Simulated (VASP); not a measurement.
Input of a VASP 6.6.1 run:

Contents of INCAR:

```
SYSTEM = Ni
PREC = Accurate
ENCUT = 520
EDIFF = 1E-7
ISMEAR = -1
SIGMA = 0.1
LREAL = .False.
LASPH = .True.
NELM = 60
ALGO = Normal
ISIF = 2
LWAVE = .False.
LCHARG = .False.
GGA = PE
NBANDS = 11
```

KPOINTS

```
regular mesh
0
Gamma
  15 15 15
  0 0 0
```

The input POSCAR:

```
Ni
1.0
    0.0000000000      1.7572466680      1.7572466680
    1.7572466680      0.0000000000      1.7572466680
    1.7572466680      1.7572466680      0.0000000000
Ni
1
Direct
    0.0000000000      0.0000000000      0.0000000000
```

Potentials or basis: VASP PAW PBE potentials, release 64 (Ni).

Command:

```sh
$ cat potpaw_PBE.64/Ni/POTCAR > POTCAR
$ mpirun -np 1 vasp_std > vasp.out
```

(1) Predict the band gap on the k mesh.

(2) Estimate the pressure.

## Answers

(1) zero (band 5 reaches 9.38 eV, above the bottom of band 6 at 8.43 eV).

(2) 0.0 GPa.

Caveat: the run has no spin polarisation.

The PBE single point behind this took 7.7 s of wall time on one MPI rank of Intel Xeon 6975P-C. The host was shared with other jobs, which can slow a run.
